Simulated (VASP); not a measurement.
Wanted: the native input for a VASP 6.6.1 run.

```
Task                   : single point
Functional             : PBE
Potentials or basis    : VASP PAW PBE potentials, release 64 (Hf_pv, S)
Cutoff                 : 400 eV
k mesh                 : 3 × 3 × 3
Occupations            : methfessel-paxton, width 0.15 eV
Spin                   : no spin polarisation
Dipole correction      : no
Further INCAR settings : ALGO = Normal; EDIFF = 1e-06; NBANDS = 45; ISYM = 0
```

The structure of HfS4 lies in POSCAR:

```
HfS4
1.0
    5.7835760000      0.0000000000      0.0000000000
    0.0000000000      5.7835760000      0.0000000000
    0.0000000000      0.0000000000      6.0454970000
Hf S
2 8
Direct
    0.0046637236     -0.0043571659      0.2226531582
   -0.0034551288      0.0006810665      0.7242967782
    0.1248139559      0.3399014727     -0.0017899273
    0.6544969756      0.1286525845      0.0095429706
    0.8510061941      0.6935804077      0.0037275678
    0.3620877464      0.8616305898     -0.0212893994
    0.8789302674      0.3226464042      0.4985328750
    0.3422673101      0.1391137594      0.5085939171
    0.1419175610      0.6843677683      0.4833285005
    0.6528211957      0.8657145683      0.5034485998
```

One way to write it, as run:

INCAR

```
ALGO     = Normal         # electronic algorithm
EDIFF    = 1E-6           # SCF threshold, eV
ENCUT    = 400            # plane-wave cutoff, eV
GGA      = PE             # functional
GGA_COMPAT= False        
ISIF     = 2              # what is computed and relaxed
ISMEAR   = 1              # smearing method
ISYM     = 0            
LASPH    = True           # aspherical terms in the spheres
LCHARG   = True           # write CHGCAR
LELF     = True           # ELF
LREAL    = False          # projectors in reciprocal space
LVHAR    = True         
LWAVE    = False          # write WAVECAR
NBANDS   = 45             # bands
NELM     = 120            # most SCF steps
PREC     = Accurate       # precision mode
SIGMA    = 0.15           # smearing width, eV
```

KPOINTS

```
k-points
0
Gamma
  3 3 3
```

Potentials or basis: VASP PAW PBE potentials, release 64 (Hf_pv, S).

Run with:

```bash
$ cat potpaw_PBE.64/Hf_pv/POTCAR potpaw_PBE.64/S/POTCAR > POTCAR
$ mpirun -np 1 vasp_std > vasp.out
```

Results of the run:

The pressure is 3.5 GPa, the largest force is 2.623 eV/Å and the band gap on the k mesh is zero (bands 34 and 35 overlap by 0.27 eV).

Caveat: the k points lie up to 0.36 Å⁻¹ apart; spin-orbit coupling is left out, which moves the levels of the heavy elements; forces of over 1 eV/Å act on the atoms, so gaps and moduli don't describe the material at rest.

Run time: 2.2 min on 1 thread of Intel Xeon 8481C, with other jobs on the host, peak memory 0.26 GiB.
